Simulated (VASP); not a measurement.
# InGa2N3 (P3m1) in VASP: relaxation of cell and atoms with r2SCAN+rVV10

Aim: the relaxation of cell and atoms of InGa2N3 with r2SCAN+rVV10.

All numbers are computed with VASP 6.6.1; they aren't measurements. Logs are shortened: lines on timing, memory, paths and dates and some standing lists are left out, and cuts for length are marked.

## (1) The cell of the first run

The structure is trigonal, space group P3m1 (No. 156). The conventional cell has a = 3.290 Å, b = 3.290 Å, c = 8.131 Å, α = 90.00°, β = 90.00°, γ = 120.00°. In (site symmetry 3m) has 4 N at 2.09 to 2.16 Å within 2.8 Å. Within 2.6 Å of Ga (site symmetry 3m) lie 4 N at 1.94 to 2.00 Å. Ga (site symmetry 3m) has 4 N at 1.92 to 2.00 Å within 2.5 Å. N (site symmetry 3m) has 4 Ga at 1.94 to 2.00 Å within 2.6 Å. Within 2.5 Å of N (site symmetry 3m) lie 1 Ga at 1.92 Å and 3 In at 2.09 Å. Within 2.6 Å of N (site symmetry 3m) lie 3 Ga at 2.00 Å and 1 In at 2.16 Å.

## (2) Relaxation of cell and atoms, r2SCAN+rVV10

File POSCAR:

```
InGa2N3
1.0
    3.2901745103      0.0000000029      0.0000000000
   -1.6450872576      2.8493747074      0.0000000000
    0.0000000000      0.0000000000      8.1305189477
In Ga N
1 2 3
Direct
    0.3333333333      0.6666666667      0.6685316070
    0.0000000000      0.0000000000      1.0103377241
    0.6666666667      0.3333333333      0.3254554706
    0.0000000000      0.0000000000      0.2495533336
    0.6666666667      0.3333333333      0.5613914001
    0.3333333333      0.6666666667      0.9347304646
```

File INCAR.step1:

```
SYSTEM = InGa2N3
PREC     = Accurate       ! precision mode
ENCUT    = 600            ! plane-wave cutoff, eV
ISMEAR   = -1             ! smearing method
SIGMA    = 0.03           ! smearing width, eV
LREAL    = .FALSE.        ! projectors in reciprocal space
LASPH    = .TRUE.         ! aspherical terms in the spheres
NELM     = 80             ! most SCF steps
GGA      = PE             ! functional
ALGO     = Normal         ! electronic algorithm
EDIFF    = 1E-4           ! SCF threshold, eV
LWAVE    = .TRUE.         ! write WAVECAR
LCHARG   = .FALSE.        ! write CHGCAR
KPAR     = 4
```

File INCAR.step2:

```
SYSTEM = InGa2N3
PREC     = Accurate       ! precision mode
ENCUT    = 600            ! plane-wave cutoff, eV
EDIFF    = 1E-6           ! SCF threshold, eV
ISMEAR   = -1             ! smearing method
SIGMA    = 0.03           ! smearing width, eV
LREAL    = .FALSE.        ! projectors in reciprocal space
LASPH    = .TRUE.         ! aspherical terms in the spheres
NELM     = 80             ! most SCF steps
ALGO     = Normal         ! electronic algorithm
ISIF     = 3              ! what is computed and relaxed
LWAVE    = .FALSE.        ! write WAVECAR
LCHARG   = .FALSE.        ! write CHGCAR
METAGGA  = R2SCAN         ! meta-GGA
LMIXTAU  = .TRUE.       
LUSE_VDW = .TRUE.       
IVDW_NL  = 2            
BPARAM   = 11.95        
CPARAM   = 0.0093       
IBRION   = 2              ! ionic algorithm
NSW      = 100            ! ionic steps
EDIFFG   = -0.01          ! ionic threshold
ISTART   = 1            
KPAR     = 4
```

File KPOINTS:

```
Automatic mesh
0
G
  12 12 4
  0 0 0
```

Potentials or basis: VASP PAW PBE potentials, release 64 (In_d, Ga_d, N).

Started as:

```bash
$ cat potpaw_PBE.64/In_d/POTCAR potpaw_PBE.64/Ga_d/POTCAR potpaw_PBE.64/N/POTCAR > POTCAR
$ cp INCAR.step1 INCAR
$ mpirun -np 4 vasp_std > vasp.out
$ cp INCAR.step2 INCAR
$ mpirun -np 4 vasp_std > vasp.out
```

OUTCAR:

```text
SYSTEM = InGa2N3
   PREC = Accurate
   ENCUT = 600
   EDIFF = 1E-6
   ISMEAR = -1
   LREAL = .FALSE.
   LASPH = .TRUE.
   NELM = 80
   ISIF = 3
   METAGGA = R2SCAN
   IVDW_NL = 2
   BPARAM = 11.95
   IBRION = 2
   NSW = 100
   EDIFFG = -0.01
   ISTART = 1

 ion  position               nearest neighbor table
   1  0.333  0.667  0.669-   5 2.09   5 2.09   5 2.09   6 2.16   2 3.37   2 3.37   2 3.37   3 3.37
                             3 3.37   3 3.37
   2  0.000  0.000  0.010-   4 1.94   6 2.00   6 2.00   6 2.00   1 3.37   1 3.37   1 3.37
   3  0.667  0.333  0.325-   5 1.92   4 2.00   4 2.00   4 2.00   1 3.37   1 3.37   1 3.37
   4  0.000  0.000  0.250-   2 1.94   3 2.00   3 2.00   3 2.00
   5  0.667  0.333  0.561-   3 1.92   1 2.09   1 2.09   1 2.09
   6  0.333  0.667  0.935-   2 2.00   2 2.00   2 2.00   1 2.16

  LATTYP: Found a hexagonal cell.
 ALAT       =     3.2901745103
 C/A-ratio  =     2.4711512785

  Lattice vectors:

 A1 = (   3.2901745103,   0.0000000029,   0.0000000000)
 A2 = (  -1.6450872576,   2.8493747074,   0.0000000000)
 A3 = (   0.0000000000,   0.0000000000,   8.1305189477)

Analysis of symmetry for initial positions (statically):
=====================================================================
 Subroutine PRICEL returns:
 Original cell was already a primitive cell.

 Routine SETGRP: Setting up the symmetry group for a
 hexagonal supercell.

 Subroutine GETGRP returns: Found  6 space group operations
 (whereof  6 operations were pure point group operations)
 out of a pool of 24 trial point group operations.

The static configuration has the point symmetry C_3v.

Analysis of symmetry for dynamics (positions and initial velocities):
=====================================================================
 Subroutine PRICEL returns:
 Original cell was already a primitive cell.

 Routine SETGRP: Setting up the symmetry group for a
 hexagonal supercell.

 Subroutine GETGRP returns: Found  6 space group operations
 (whereof  6 operations were pure point group operations)
 out of a pool of 24 trial point group operations.

The dynamic configuration has the point symmetry C_3v.

 Subroutine INISYM returns: Found  6 space group operations
 (whereof  6 operations are pure point group operations),
 and found     1 'primitive' translations

----------------------------------------------------------------------------------------

[... 108 lines left out ...]
   POTIM  = 0.5000    time-step for ionic-motion
   TEBEG  =    0.0;   TEEND  =   0.0 temperature during run
   PSTRESS=    0.0 pullay stress
   NELECT =      54.0000    total number of electrons
   NUPDOWN=      -1.0000    fix difference up-down
   EMIN   =  10.00;   EMAX   =-10.00  energy-range for DOS
   EFERMI =   0.00;   METHOD = LEGACY
   ISMEAR =    -1;   SIGMA  =   0.03  broadening in eV -4-tet -1-fermi 0-gaus
   EFERMI_NEDOS =   21; number of points for ismear=-14 and -15
   IALGO  =     38    algorithm
   IMIX   =      4    mixing-type and parameters
     AMIX     =   0.40;   BMIX     =  1.00
     AMIX_MAG =   1.60;   BMIX_MAG =  1.00
  volume/ion in A,a.u.               =      12.70        85.73
  Fermi-wavevector in a.u.,A,eV,Ry     =   1.459409  2.757884 28.978723  2.129876
  Thomas-Fermi vector in A             =   2.575980
   LORBIT       =      0    0 simple, 1 ext, 2 COOP (PROOUT), +10 PAW based schemes
   METAGGA = R2SCAN    functional components
   LHFCALC =     F    Hartree Fock is set to
   AEXX    =    0.0000 exact exchange contribution
   IVDW_NL    =     2    kernel type
   BPARAM     =11.9500
   IVDW    =     0    specifies the selected vdW correction
   LEPSILON=     F    determine dielectric tensor
   LRPA    =     F    only Hartree local field effects (RPA)
 conjugate gradient relaxation of ions
 non-spin polarized calculation
  energy-cutoff  :      600.00
  volume of cell :       76.22
 maximum number of plane-waves:      2582
 NGX is ok and might be reduce to    28

--------------------------------------- Ionic step        1  -------------------------------------------

 number of electron      54.0000011 magnetization

 Free energy of the ion-electron system (eV)
  ---------------------------------------------------
  ext. energy  EPLUGINS =         0.00000000
  ---------------------------------------------------
  free energy    TOTEN  =       -73.80981888 eV

  energy without entropy =      -73.80981887  energy(sigma->0) =      -73.80981887

------------------------ aborting loop because EDIFF is reached ----------------------------------------

  FORCE on cell =-STRESS in cart. coord.  units (eV):
  Direction    XX          YY          ZZ          XY          YZ          ZX
  --------------------------------------------------------------------------------------
  -------------------------------------------------------------------------------------
  Total        0.0392311      0.0392311      0.0214683      0.0000000     -0.0000000      0.0000000
  in kB        0.8246214      0.8246214      0.4512540      0.0000000     -0.0000000      0.0000000
  external PRESSURE =       0.7001656 kB  Pullay stress =       0.0000000 kB
[... 147 lines left out ...]
--------------------------------------- Ionic step        5  -------------------------------------------

 number of electron      54.0000011 magnetization

 Free energy of the ion-electron system (eV)
  ---------------------------------------------------
  ext. energy  EPLUGINS =         0.00000000
  ---------------------------------------------------
  free energy    TOTEN  =       -73.80996606 eV

  energy without entropy =      -73.80996605  energy(sigma->0) =      -73.80996605

 E-fermi :   6.2592     XC(G=0): -12.2602

 val. band max:        5.8490523901   @ k =   0.0000   0.0000   0.0000
 cond. band min:       6.6239533837   @ k =   0.0000   0.0000   0.0000
 fundamental gap:      0.7749009936
 Fermi energy:         6.2591525587

 k-point     1 :       0.0000    0.0000    0.0000
  band No.  band energies     occupation
      1     -10.6918      2.00000
      2     -10.2062      2.00000
      3     -10.0193      2.00000
      4      -8.3465      2.00000
      5      -8.3465      2.00000
      6      -8.2941      2.00000
[... 829 lines left out ...]
     31      13.3015      0.00000
     32      14.1023      0.00000

 [... further k-points ...]

------------------------ aborting loop because EDIFF is reached ----------------------------------------

  FORCE on cell =-STRESS in cart. coord.  units (eV):
  Direction    XX          YY          ZZ          XY          YZ          ZX
  --------------------------------------------------------------------------------------
  -------------------------------------------------------------------------------------
  Total       -0.0056021     -0.0056021     -0.0064124     -0.0000000      0.0000000     -0.0000000
  in kB       -0.1176810     -0.1176810     -0.1347027     -0.0000000      0.0000000     -0.0000000
  external PRESSURE =      -0.1233549 kB  Pullay stress =       0.0000000 kB
[... 21 lines left out ...]
  FREE ENERGIE OF THE ION-ELECTRON SYSTEM (eV)
  ---------------------------------------------------
  free  energy   TOTEN  =       -73.8099660613 eV

  energy  without entropy=      -73.8099660456  energy(sigma->0) =      -73.80996605

 reached required accuracy - stopping structural energy minimisation
```

It took 18 min on 4 MPI ranks of Oxide Virtual Turin-like, shared host; peak memory 0.56 GiB.

What came out:

| Quantity | Value |
| --- | --- |
| Free energy | -73.8100 eV |
| Relaxed volume | 12.71 Å³/atom |
| Relaxed cell | a = 3.291 Å, b = 3.291 Å, c = 8.133 Å, α = 90.00°, β = 90.00°, γ = 120.00° |
| Space group after relaxing (to 0.1 Å) | P3m1 (No. 156) |
| Energy gained by relaxing | 0.0 meV/atom |
| Ionic steps | 5 |
| Pressure after relaxing | 0.0 GPa |
| Largest force after relaxing | 0.004 eV/Å |
| Band gap on the k mesh | 0.77 eV |

Forces in eV/Å, atoms in the order of the input:
```
In   0.000  0.000  0.001
Ga   0.000  0.000  0.003
Ga   0.000  0.000  0.000
N    0.000  0.000  0.003
N    0.000  0.000 -0.004
N    0.000  0.000 -0.002
```

Step by step:
```tsv
step	energy change (eV)	largest force (eV/Å)	pressure (GPa)	volume (Å³)
1	0.0000	0.0550	0.07	76.22
2	-0.0001	0.0366	-0.01	76.28
3	-0.0001	0.0163	0.00	76.26
4	-0.0001	0.0184	0.00	76.27
5	-0.0001	0.0043	-0.01	76.27
```

Final structure:
```cif
data_structure
_symmetry_space_group_name_H-M 'P 1'
_symmetry_Int_Tables_number 1
_cell_length_a 3.2907
_cell_length_b 3.2907
_cell_length_c 8.1328
_cell_angle_alpha 90.000
_cell_angle_beta 90.000
_cell_angle_gamma 120.000
_cell_volume 76.27
loop_
_atom_site_label
_atom_site_type_symbol
_atom_site_fract_x
_atom_site_fract_y
_atom_site_fract_z
_atom_site_occupancy
In1 In 0.33333 0.66667 0.66829 1
Ga1 Ga 0.00000 0.00000 0.01062 1
Ga2 Ga 0.66667 0.33333 0.32554 1
N1 N 0.00000 0.00000 0.24953 1
N2 N 0.66667 0.33333 0.56123 1
N3 N 0.33333 0.66667 0.93479 1
```

Levels at points of the mesh, in eV from the valence-band top:
```
           k point  band 25  band 26  band 27  band 28  band 29  band 30
(0.00, 0.00, 0.00)    -0.36     0.00     0.00     0.77     3.78     4.15
(0.50, 0.00, 0.00)    -2.37    -1.87    -1.23     3.16     5.03     5.39
(0.00, 0.00, 0.50)    -0.77    -0.08    -0.08     2.27     2.87     4.25
(0.50, 0.00, 0.50)    -2.27    -1.26    -0.98     3.86     4.32     4.49
```

Caveat: semilocal functionals underestimate gaps, and a narrow one can read as zero; the PAW data sets were made with another functional, which shifts forces and pressure a little; spin-orbit coupling is left out, which moves the levels of the heavy elements.
